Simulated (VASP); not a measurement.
## TePb: single point with PBE

TePb:

```
CELL_PARAMETERS angstrom
4.64567 0.00000 0.00000
0.00000 4.64567 0.00000
0.00000 0.00000 6.58348
ATOMIC_POSITIONS crystal
Pb 0.00000 0.00000 0.00000
Pb 0.50000 0.50000 0.50000
Te 0.50000 0.50000 0.00000
Te 0.00000 0.00000 0.50000
```

```yaml
Program: VASP 6.6.1
Task: single point
Functional: PBE
Potentials_or_basis: VASP PAW PBE potentials, release 64 (Pb_d, Te)
Cutoff: 500 eV
k_mesh: 6 × 6 × 4
Occupations: gaussian, width 0.02 eV
Spin: no spin polarisation
```

The pressure is -0.2 GPa and the band gap on the k mesh is 0.84 eV.

Stress tensor (GPa, compression positive):
```
-0.21  0.00  0.00
 0.00 -0.21  0.00
 0.00  0.00 -0.13
```

Levels at points of the mesh, in eV from the valence-band top:
| k point | band 16 | band 17 | band 18 | band 19 | band 20 | band 21 | band 22 | band 23 | band 24 | band 25 |
| --- | --- | --- | --- | --- | --- | --- | --- | --- | --- | --- |
| (0.00, 0.00, 0.00) | -2.50 | -2.50 | -1.15 | -1.15 | -1.13 | 3.52 | 3.99 | 4.04 | 4.04 | 5.30 |
| (0.50, 0.00, 0.00) | -2.76 | -0.89 | -0.89 | -0.52 | -0.52 | 1.69 | 1.69 | 1.86 | 1.86 | 4.60 |
| (0.50, 0.50, 0.00) | -4.09 | -2.51 | -2.51 | -2.49 | -2.49 | 3.52 | 3.52 | 5.27 | 5.27 | 5.32 |
| (0.00, 0.00, 0.50) | -1.90 | -1.90 | -1.90 | -1.23 | -1.23 | 2.54 | 2.54 | 4.27 | 4.27 | 4.43 |
| (0.50, 0.00, 0.50) | -0.73 | -0.72 | -0.72 | 0.00 | 0.00 | 0.84 | 0.84 | 1.40 | 1.40 | 1.41 |
| (0.50, 0.50, 0.50) | -3.43 | -3.43 | -3.43 | -0.28 | -0.28 | 1.72 | 1.72 | 5.21 | 5.21 | 5.21 |

Run time: 2.7 min on 1 thread of Intel Xeon 8481C, with other jobs on the host, peak memory 0.29 GiB.

Caveat: spin-orbit coupling is left out, which moves the levels of the heavy elements. A k mesh can miss the band edges.
